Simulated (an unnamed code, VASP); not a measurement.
# One calculation of Si5H3C, two programs

```xyz
18
Lattice="3.8678 0.0000 0.0000 -1.9339 3.3496 0.0000 0.0000 0.0000 31.9417" Properties=species:S:1:pos:R:3 pbc="T T T"
Si    0.0000    0.0000    9.2600
Si    1.9339    1.1165   10.0495
Si    1.9339    1.1165   12.4181
Si    0.0000    2.2331   13.2076
Si    0.0000    2.2331   15.5762
Si    0.0000    0.0000   16.3657
Si    0.0000    0.0000   18.7341
Si    1.9339    1.1165   19.5237
Si    1.9339    1.1165   21.8922
Si    0.0000    2.2331   22.6817
C     0.0000    2.2331   24.5717
C     0.0000    0.0000    7.3700
H     1.0300    2.2331   24.9417
H    -0.5150    3.1251   24.9417
H    -0.5150    1.3411   24.9417
H    -1.0300    0.0000    7.0000
H     0.5150   -0.8920    7.0000
H     0.5150    0.8920    7.0000
```

Alike in both runs: task relaxation of the atoms; functional PBE; k mesh 9 × 9 × 1; occupations gaussian, width 0.03 eV; no spin polarisation.

|  | VASP | unnamed code |
| --- | --- | --- |
| version | VASP 6.6.1 | unnamed code |
| potentials or method | VASP PAW PBE potentials, release 64 (Si, C, H) | scalar-relativistic, plane waves, PAW |
| plane-wave cutoff (eV) | 520 | 420 |
| valence electrons in the cell | 54 | 54 |

|  | VASP | unnamed code | unnamed code less VASP |
| --- | --- | --- | --- |
| gap on the k mesh at the Fermi level, each at its own relaxed structure (eV) | 0.89 | 0.89 | -0.003 |

The unnamed code's warnings: structure snapped to symmetry, xc potential rough in thin density.

Cost of the runs:

|  | VASP | unnamed code |
| --- | --- | --- |
| wall time | not given | 203 s |
| run on | 1 core | 2 threads |
| processor | Intel Xeon 6975P-C (Granite Rapids) | Arm Neoverse N1 |
| launch command | `mpirun -np 1 vasp_std > vasp.out` | `dft run input.yaml --threads 2 --pin off --max-ram 5120MiB --backend cpu --events-out ev --progress --plain --runs-dir out` |

Each run was timed once on a host shared with other jobs, which can slow it. The unnamed code's time covers its whole relaxation, of 8 steps. The unnamed code was a development build. These times show the scale of the cost.
